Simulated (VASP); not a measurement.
The system is InSb.

```
In Sb
1.0
     0.00000    3.07351    3.07351
     3.07351    0.00000    3.07351
     3.07351    3.07351    0.00000
In Sb
1 1
Cartesian
  0.0000 0.0000 0.0000
  3.0735 3.0735 3.0735
```

| Item | Value |
| --- | --- |
| Program | VASP 6.6.1 |
| Task | relaxation of cell and atoms |
| Functional | LDA |
| Potentials or basis | VASP PAW LDA potentials, release 64 (In_d, Sb) |
| Cutoff | 500 eV |
| k mesh | 12 × 12 × 12 |
| Occupations | gaussian, width 0.1 eV |
| Spin | no spin polarisation |

At the start: pressure -4.0 GPa; volume 29.03 Å³/atom.

Question: Where does the relaxation end?

Answer: Over 3 steps the energy falls by 30.8 meV/atom and the volume is 26.78 Å³/atom (-7.8 %); space group Fm-3m (No. 225, to 0.1 Å) before and after.

Step by step:
```tsv
step	energy change (eV)	largest force (eV/Å)	pressure (GPa)	volume (Å³)
1	0.0000	0.0000	-4.05	58.07
2	-0.0538	0.0000	1.77	52.12
3	-0.0615	0.0000	0.00	53.56
```

Final structure:
```cif
data_structure
_symmetry_space_group_name_H-M 'P 1'
_symmetry_Int_Tables_number 1
_cell_length_a 4.2310
_cell_length_b 4.2310
_cell_length_c 4.2310
_cell_angle_alpha 60.000
_cell_angle_beta 60.000
_cell_angle_gamma 60.000
_cell_volume 53.56
loop_
_atom_site_label
_atom_site_type_symbol
_atom_site_fract_x
_atom_site_fract_y
_atom_site_fract_z
_atom_site_occupancy
In1 In 0.00000 0.00000 0.00000 1
Sb1 Sb 0.50000 0.50000 0.50000 1
```

Run time: the LDA cell relaxation behind this (2 atoms in its input) took 76 s of wall time on one MPI rank of Intel Xeon 8259CL. Launch command: `mpirun -np 1 vasp_std > vasp.out`. The host was shared with other jobs, which can slow a run.
